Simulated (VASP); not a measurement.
Set up this calculation in VASP 6.6.1, as the native input.

```
Task                   : single point
Functional             : PBE
Potentials or basis    : VASP PAW PBE potentials, release 64 (Ta_pv, Na_pv)
Cutoff                 : 520 eV
k mesh                 : 4 × 4 × 1
Occupations            : gaussian, width 0.1 eV
Spin                   : no spin polarisation
Dipole correction      : yes
Further INCAR settings : LREAL = Auto; ALGO = Normal; EDIFF = 1e-06; NBANDS = 106
```

The structure of NaTa16 lies in POSCAR:

```
NaTa16
1.0
    6.6379342679      0.0000000000      0.0000000000
    0.0000000000      6.6379342679      0.0000000000
    0.0000000000      0.0000000000     20.2996559574
Ta Na
16 1
Direct
    0.2500000000      0.2500000000      0.1970476745
    0.2500000000      0.7500000000      0.1970476745
    0.7500000000      0.2500000000      0.1970476745
    0.7500000000      0.7500000000      0.1970476745
    0.0000000000      0.0000000000      0.2787970190
    0.0000000000      0.5000000000      0.2787970190
    0.5000000000      0.0000000000      0.2787970190
    0.5000000000      0.5000000000      0.2787970190
    0.2500000000      0.2500000000      0.3599139064
    0.2500000000      0.7500000000      0.3599139064
    0.7500000000      0.2500000000      0.3599139064
    0.7500000000      0.7500000000      0.3599139064
    0.0000000000      0.0000000000      0.4334879357
    0.0000000000      0.5000000000      0.4334879357
    0.5000000000      0.0000000000      0.4334879357
    0.5000000000      0.5000000000      0.4334879357
    0.2500000000      0.2500000000      0.5590344664
```

One way to write it, as run:

INCAR

```
SYSTEM = NaTa16
  ALGO = Normal
  DIPOL = 0.5 0.5 0.332
  EDIFF = 1E-6
  ENCUT = 520
  GGA = PE
  IDIPOL = 3
  ISIF = 2
  ISMEAR = 0
  LASPH = .True.
  LCHARG = .False.
  LDIPOL = .True.
  LREAL = Auto
  LWAVE = .False.
  NBANDS = 106
  NELM = 60
  PREC = Accurate
  SIGMA = 0.1
```

KPOINTS

```
k-points
0
Gamma
  4 4 1
  0 0 0
```

Potentials or basis: VASP PAW PBE potentials, release 64 (Ta_pv, Na_pv).

Launch:

```bash
$ cat potpaw_PBE.64/Ta_pv/POTCAR potpaw_PBE.64/Na_pv/POTCAR > POTCAR
$ mpirun -np 1 vasp_std > vasp.out
```

Results of the run:

```
Largest force          : 0.833 eV/Å
Band gap on the k mesh : zero (an odd number of electrons rules out a gap without spin polarisation)
```

Caveat: spin-orbit coupling is left out, which moves the levels of the heavy elements.

Run time: 27 min on 1 thread of Intel(R) Xeon(R) Platinum 8259CL CPU @ 2.50GHz (Skylake/Cascade Lake), with other jobs on the host, peak memory 0.97 GiB.
